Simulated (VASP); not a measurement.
# V (Fd-3m) in VASP: a series of runs

Runs on V. Level: PBE. Tasks: electric field gradients.

Everything below comes from runs of VASP 6.6.1. Logs are shortened: lines on timing, memory, paths and dates and some standing lists are left out, and cuts for length are marked.

### 1 The cell of the first run

Symmetry: Fd-3m, No. 227, cubic system. Conventional cell: a = 5.467 Å, b = 5.467 Å, c = 5.467 Å, α = 90.00°, β = 90.00°, γ = 90.00°. Within 3.1 Å of V (site symmetry -43m) lie 4 V at 2.37 Å.

This isn't the form of V at room conditions, which is bcc.

### 2 Electric field gradients, PBE, collinear spin, ferromagnetic start

The input, INCAR:

```
SYSTEM = V
PREC     = Accurate       ! precision mode
ENCUT    = 520            ! plane-wave cutoff, eV
EDIFF    = 1E-8           ! SCF threshold, eV
ISMEAR   = -1             ! smearing method
SIGMA    = 0.08           ! smearing width, eV
LREAL    = .False.        ! projectors in reciprocal space
LASPH    = .True.         ! aspherical terms in the spheres
NELM     = 150            ! most SCF steps
ALGO     = Normal         ! electronic algorithm
ISIF     = 2              ! what is computed and relaxed
LWAVE    = .False.        ! write WAVECAR
LCHARG   = .False.        ! write CHGCAR
ISPIN    = 2              ! spin polarisation
MAGMOM   = 1.5 1.5        ! initial moments
LORBIT   = 11             ! projections on sites
LMAXMIX  = 4              ! l up to which the mixer works
GGA      = PE             ! functional
LEFG     = .True.       
NBANDS   = 24             ! bands
```

The input, KPOINTS:

```
regular mesh
0
Gamma
  10 10 10
  0 0 0
```

The input, POSCAR:

```
V
1.0
    0.0000000000      2.7334772435      2.7334772435
    2.7334772435      0.0000000000      2.7334772435
    2.7334772435      2.7334772435      0.0000000000
V
2
Direct
    0.0000000000      0.0000000000      0.0000000000
    0.2500000000      0.2500000000      0.2500000000
```

Potentials or basis: VASP PAW PBE potentials, release 64 (V_sv).

Run with:

```console
cat potpaw_PBE.64/V_sv/POTCAR > POTCAR
mpirun -np 1 vasp_std > vasp.out
```

OUTCAR:

```text
SYSTEM = V
   PREC = Accurate
   ENCUT = 520
   EDIFF = 1E-8
   ISMEAR = -1
   LREAL = .False.
   LASPH = .True.
   NELM = 150
   ISIF = 2
   ISPIN = 2
   LORBIT = 11
   GGA = PE

 ion  position               nearest neighbor table
   1  0.000  0.000  0.000-   2 2.37   2 2.37   2 2.37   2 2.37
   2  0.250  0.250  0.250-   1 2.37   1 2.37   1 2.37   1 2.37

  LATTYP: Found a face centered cubic cell.
 ALAT       =     5.4669544870

  Lattice vectors:

 A1 = (   0.0000000000,   2.7334772435,   2.7334772435)
 A2 = (   2.7334772435,   0.0000000000,   2.7334772435)
 A3 = (   2.7334772435,   2.7334772435,   0.0000000000)

Analysis of symmetry for initial positions (statically):
=====================================================================
 Subroutine PRICEL returns:
 Original cell was already a primitive cell.

 Routine SETGRP: Setting up the symmetry group for a
 face centered cubic supercell.

 Subroutine GETGRP returns: Found 48 space group operations
 (whereof 24 operations were pure point group operations)
 out of a pool of 48 trial point group operations.

The static configuration has the point symmetry T_d .
 The point group associated with its full space group is O_h .

Analysis of symmetry for dynamics (positions and initial velocities):
=====================================================================
 Subroutine PRICEL returns:
 Original cell was already a primitive cell.

 Routine SETGRP: Setting up the symmetry group for a
 face centered cubic supercell.

 Subroutine GETGRP returns: Found 48 space group operations
 (whereof 24 operations were pure point group operations)
 out of a pool of 48 trial point group operations.

The dynamic configuration has the point symmetry T_d .
 The point group associated with its full space group is O_h .

Analysis of structural, dynamic, and magnetic symmetry:
=====================================================================
 Subroutine PRICEL returns:
 Original cell was already a primitive cell.

 Routine SETGRP: Setting up the symmetry group for a
 face centered cubic supercell.

 Subroutine GETGRP returns: Found 48 space group operations
 (whereof 24 operations were pure point group operations)
 out of a pool of 48 trial point group operations.

The overall configuration has the point symmetry T_d .
[... 807 lines left out ...]
 spin component 2

 k-point     1 :       0.0000    0.0000    0.0000
  band No.  band energies     occupation
      1     -57.7422      1.00000
      2     -57.3005      1.00000
      3     -31.7600      1.00000
      4     -31.7600      1.00000
      5     -31.7600      1.00000
      6     -31.1151      1.00000
[... 637 lines left out ...]
     23      15.9675      0.00000
     24      17.1311      0.00000

 [... further k-points ...]

------------------------ aborting loop because EDIFF is reached ----------------------------------------

  FORCE on cell =-STRESS in cart. coord.  units (eV):
  Direction    XX          YY          ZZ          XY          YZ          ZX
  --------------------------------------------------------------------------------------
  -------------------------------------------------------------------------------------
  Total        0.0665462      0.0665462      0.0665462      0.0000000      0.0000000      0.0000000
  in kB        2.6101038      2.6101038      2.6101038      0.0000000      0.0000000      0.0000000
  external PRESSURE =       2.6101038 kB  Pullay stress =       0.0000000 kB

 VOLUME and BASIS-vectors are now :
 -----------------------------------------------------------------------------
  energy-cutoff  :      520.00
  volume of cell :       40.85
      direct lattice vectors                 reciprocal lattice vectors
     0.000000000  2.733477243  2.733477243    -0.182917199  0.182917199  0.182917199
     2.733477243  0.000000000  2.733477243     0.182917199 -0.182917199  0.182917199
     2.733477243  2.733477243  0.000000000     0.182917199  0.182917199 -0.182917199

 POSITION                                       TOTAL-FORCE (eV/Angst)
 -----------------------------------------------------------------------------------
      0.00000      0.00000      0.00000        -0.000000     -0.000000     -0.000000
      1.36674      1.36674      1.36674         0.000000      0.000000      0.000000
 -----------------------------------------------------------------------------------
    total drift:                                0.000000     -0.000000      0.000000

  FREE ENERGIE OF THE ION-ELECTRON SYSTEM (eV)
  ---------------------------------------------------
  free  energy   TOTEN  =       -13.4265903225 eV

  energy  without entropy=      -13.3637949539  energy(sigma->0) =      -13.39519264

 Electric field gradients (V/A^2)
---------------------------------------------------------------------
 ion       V_xx      V_yy      V_zz      V_xy      V_xz      V_yz
---------------------------------------------------------------------
   1      -0.000    -0.000     0.000    -0.002    -0.002    -0.002
   2      -0.000    -0.000     0.000    -0.002    -0.002    -0.002
---------------------------------------------------------------------

 Electric field gradients after diagonalization (V/A^2)
 (convention: |V_zz| > |V_xx| > |V_yy|)
----------------------------------------------------------------------
 ion       V_xx      V_yy      V_zz     asymmetry (V_yy - V_xx)/ V_zz
----------------------------------------------------------------------
   1       0.002     0.002    -0.004       0.000
   2       0.002     0.002    -0.004       0.000
----------------------------------------------------------------------

           NMR quadrupolar parameters

 Cq : quadrupolar parameter    Cq=e*Q*V_zz/h
 eta: asymmetry parameters     (V_yy - V_xx)/ V_zz
 Q  : nuclear electric quadrupole moment in mb (millibarn)
----------------------------------------------------------------------
 ion       Cq(MHz)       eta       Q (mb)
----------------------------------------------------------------------
   1      -0.000       0.000       1.000
   2      -0.000       0.000       1.000
----------------------------------------------------------------------

 total charge

# of ion       s       p       d       tot
------------------------------------------
    1        2.345   6.101   3.213  11.660
    2        2.345   6.101   3.213  11.660
--------------------------------------------------
tot          4.691  12.202   6.427  23.320

 magnetization (x)

# of ion       s       p       d       tot
------------------------------------------
    1        0.090   0.082   1.528   1.700
    2        0.090   0.082   1.528   1.700
--------------------------------------------------
tot          0.180   0.165   3.055   3.400
```

It took 2.7 min on 1 thread of AMD EPYC (Zen 3), shared host; peak memory 0.19 GiB.

What came out:

```yaml
Free_energy: -13.4266 eV
Pressure: 0.3 GPa
Net_moment: 3.75 μB per cell
Site_moments: V +1.70 μB
Largest_electric_field_gradient_by_atom: under 0.05 V/Å² on every atom
Valence_electrons_inside_the_program's_atomic_spheres: V 11.66
```

### 3 Electric field gradients, PBE, collinear spin, ferromagnetic start

The input, INCAR:

```
PREC = Accurate
ENCUT = 520
EDIFF = 1E-8
ISMEAR = -1
SIGMA = 0.08
LREAL = F
LASPH = T
NELM = 150
ALGO = Normal
ISIF = 2
LWAVE = F
LCHARG = F
ISPIN = 2
MAGMOM = 1.5 1.5
LORBIT = 11
LMAXMIX = 4
GGA = PE
LEFG = T
NBANDS = 24
```

The input, KPOINTS:

```
Automatic mesh
0
Gamma
  10 10 10
```

POSCAR is that of step 2.

Potentials or basis: VASP PAW PBE potentials, release 64 (V_sv).

Run with:

```console
cat potpaw_PBE.64/V_sv/POTCAR > POTCAR
mpirun -np 1 vasp_std > vasp.out
```

OUTCAR:

```text
PREC = Accurate
   ENCUT = 520
   EDIFF = 1E-8
   ISMEAR = -1
   LREAL = F
   LASPH = T
   NELM = 150
   ISIF = 2
   ISPIN = 2
   LORBIT = 11
   GGA = PE

 ion  position               nearest neighbor table
   1  0.000  0.000  0.000-   2 2.37   2 2.37   2 2.37   2 2.37
   2  0.250  0.250  0.250-   1 2.37   1 2.37   1 2.37   1 2.37

  LATTYP: Found a face centered cubic cell.
 ALAT       =     5.4669544870

  Lattice vectors:

 A1 = (   0.0000000000,   2.7334772435,   2.7334772435)
 A2 = (   2.7334772435,   0.0000000000,   2.7334772435)
 A3 = (   2.7334772435,   2.7334772435,   0.0000000000)

[... 1541 lines left out ...]

 Electric field gradients after diagonalization (V/A^2)
 (convention: |V_zz| > |V_xx| > |V_yy|)
----------------------------------------------------------------------
 ion       V_xx      V_yy      V_zz     asymmetry (V_yy - V_xx)/ V_zz
----------------------------------------------------------------------
   1       0.002     0.002    -0.004       0.000
   2       0.002     0.002    -0.004       0.000
----------------------------------------------------------------------

           NMR quadrupolar parameters

 Cq : quadrupolar parameter    Cq=e*Q*V_zz/h
 eta: asymmetry parameters     (V_yy - V_xx)/ V_zz
 Q  : nuclear electric quadrupole moment in mb (millibarn)
----------------------------------------------------------------------
 ion       Cq(MHz)       eta       Q (mb)
----------------------------------------------------------------------
   1      -0.000       0.000       1.000
   2      -0.000       0.000       1.000
----------------------------------------------------------------------

 total charge

# of ion       s       p       d       tot
------------------------------------------
    1        2.345   6.101   3.213  11.660
    2        2.345   6.101   3.213  11.660
--------------------------------------------------
tot          4.691  12.202   6.427  23.320

 magnetization (x)

# of ion       s       p       d       tot
------------------------------------------
    1        0.090   0.082   1.528   1.700
    2        0.090   0.082   1.528   1.700
--------------------------------------------------
tot          0.180   0.165   3.055   3.400
```

Wall time 3 min (1 thread of AMD EPYC (Zen 3), shared host); peak memory 0.19 GiB.

Results:

```yaml
Free_energy: -13.4266 eV
Pressure: 0.3 GPa
Net_moment: 3.75 μB per cell
Site_moments: V +1.70 μB
Largest_electric_field_gradient_by_atom: under 0.05 V/Å² on every atom
Valence_electrons_inside_the_program's_atomic_spheres: V 11.66
```

Levels at points of the mesh, in eV from the Fermi level:
Spin up:
```csv
k point,band 12,band 13,band 14,band 15,band 16,band 17,band 18,band 19
"(0.00, 0.00, 0.00)",-1.52,-1.52,-1.52,0.53,0.53,0.53,2.62,2.62
"(0.50, 0.00, 0.00)",-1.52,-1.51,-1.51,-0.68,1.35,1.35,2.08,2.08
"(0.50, 0.50, 0.00)",-1.44,-0.85,-0.85,0.46,0.46,2.24,2.24,3.35
```
Spin down:
| k point | band 9 | band 10 | band 11 | band 12 | band 13 | band 14 |
| --- | --- | --- | --- | --- | --- | --- |
| (0.00, 0.00, 0.00) | -4.73 | -0.51 | -0.51 | 0.28 | 0.28 | 0.28 |
| (0.50, 0.00, 0.00) | -1.46 | -1.19 | -0.46 | -0.46 | 0.28 | 0.28 |
| (0.50, 0.50, 0.00) | -1.61 | -1.61 | 0.41 | 0.41 | 0.67 | 0.67 |
